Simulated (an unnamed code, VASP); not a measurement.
One calculation of PbS, two programs

Contents of INCAR:

```
  ALGO = Normal
  EDIFF = 1E-6
  ENCUT = 520
  GGA = PE
  ISIF = 2
  ISMEAR = 0
  LASPH = True
  LCHARG = False
  LREAL = False
  LWAVE = False
  NBANDS = 17
  NELM = 60
  PREC = Accurate
  SIGMA = 0.05
```

Contents of KPOINTS:

```
k-points
0
Gamma
  10 10 10
```

File POSCAR:

```
PbS
1.0
    0.0000000000      2.9895091503      2.9895091503
    3.0045318093     -0.0150226590      3.0045318093
    3.0045318093      3.0045318093     -0.0150226590
Pb S
1 1
Direct
    0.5000000000      0.5000000000      0.5000000000
    0.0000000000      0.0000000000      0.0000000000
```

Input for the unnamed code:

```yaml
crystal:
  lattice:
    - [0.0, 2.9895091049, 2.9895091049]
    - [3.0045317637, -0.0150226588, 3.0045317637]
    - [3.0045317637, 3.0045317637, -0.0150226588]
  atoms:
    - { symbol: Pb, position: [0.5, 0.5, 0.5] }
    - { symbol: S, position: [0.0, 0.0, 0.0] }
basis:
  ecutwfc: 420
  ecutrho_ratio: 4
kpoints:
  mp_grid: { grid: [10, 10, 10] }
hamiltonian:
  xc: pbe
scf:
  occupations: { method: gaussian, width: 0.05 }
output:
  forces: true
  stress: true
  eigenvalues: true
```

Change from the starting cell: strain e4 = -0.01, atoms carried along.

Alike in both runs: task single point; functional PBE; k mesh 10 × 10 × 10; occupations gaussian, width 0.05 eV; no spin polarisation.

```csv
,VASP,unnamed code
version,VASP 6.6.1,unnamed code
potentials or method,"VASP PAW PBE potentials, release 64 (Pb_d, S)","scalar-relativistic, plane waves, PAW"
plane-wave cutoff (eV),520,420
valence electrons in the cell,20,20
```

|  | VASP | unnamed code | unnamed code less VASP |
| --- | --- | --- | --- |
| gap on the k mesh at the Fermi level (eV) | 0.46 | 0.45 | -0.006 |
| least direct gap on the mesh (eV) | 0.49 | 0.49 | -0.007 |
| pressure (GPa) | -0.1 | 0.0 | +0.07 |
| traceless stress, the component that is largest in VASP (GPa) | 0.20 | 0.20 | -0.001 |

Neither program's run includes spin-orbit coupling.

How long it took:

|  | unnamed code | VASP |
| --- | --- | --- |
| wall time | 1.6 s | not given |
| run on | 4 threads | 1 core |
| processor | Arm Neoverse V2 | Intel Xeon 6975P-C (Granite Rapids) |
| launch command | `dft run input.yaml --threads 4 --pin off --max-ram 7168MiB --backend cpu --events-out ev --progress --plain --runs-dir out` | `mpirun -np 1 vasp_std > vasp.out` |

Each time is that of a single run on a host shared with other jobs, which can slow it. A time includes anything else that the run computed. The unnamed code was a development build. These times show the scale of the cost.
